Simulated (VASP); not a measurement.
Input of a VASP 6.6.1 run:

File POSCAR:

```
KRbF2
1.0
    1.9519673639      1.1269688830      6.4080576230
   -1.9519673639      1.1269688830      6.4080576230
    0.0000000000     -2.2539377660      6.4080576230
K Rb F
1 1 2
Direct
    1.0000000000      0.0000000000      0.0000000000
    0.5000000000      0.5000000000      0.5000000000
    0.2548798257      0.2548798257      0.2548798257
    0.7451201743      0.7451201743      0.7451201743
```

Contents of INCAR.step1:

```
SYSTEM = KRbF2
PREC = Accurate
ENCUT = 520
ISMEAR = 0
SIGMA = 0.01
LREAL = .False.
LASPH = .True.
NELM = 60
NBANDS = 24
GGA = PE
ALGO = Normal
EDIFF = 1E-4
LWAVE = .True.
LCHARG = .False.
```

Contents of INCAR.step2:

```
SYSTEM = KRbF2
PREC = Accurate
ENCUT = 520
EDIFF = 1E-7
ISMEAR = 0
SIGMA = 0.01
LREAL = .False.
LASPH = .True.
NELM = 60
ALGO = Normal
ISIF = 2
LWAVE = .False.
LCHARG = .True.
METAGGA = R2SCAN
LMIXTAU = .True.
LELF = .True.
LVHAR = .True.
NBANDS = 24
ISTART = 1
```

The input KPOINTS:

```
Automatic mesh
0
Gamma
  6 6 6
  0 0 0
```

Potentials or basis: VASP PAW PBE potentials, release 64 (K_sv, Rb_sv, F).

Command:

```bash
$ cat potpaw_PBE.64/K_sv/POTCAR potpaw_PBE.64/Rb_sv/POTCAR potpaw_PBE.64/F/POTCAR > POTCAR
$ cp INCAR.step1 INCAR
$ mpirun -np 1 vasp_std > vasp.out
$ cp INCAR.step2 INCAR
$ mpirun -np 1 vasp_std > vasp.out
```

Q: What does it give for the band gap on the k mesh?

A: 6.49 eV.

Q: Estimate the largest force.

A: 0.014 eV/Å.

Q: Predict the pressure.

A: -0.9 GPa.

Forces in eV/Å, atoms in the order of the input:
```
K    0.000  0.000  0.000
Rb   0.000  0.000  0.000
F    0.000  0.000 -0.014
F    0.000  0.000  0.014
```

Caveat: the PAW data sets were made with another functional, which shifts forces and pressure a little. A k mesh can miss the band edges.

Cost: the r2SCAN single point behind this (4 atoms in its input) took 13 min on one MPI rank of Intel Xeon Platinum 8488C (Sapphire Rapids). The host was shared with other jobs.
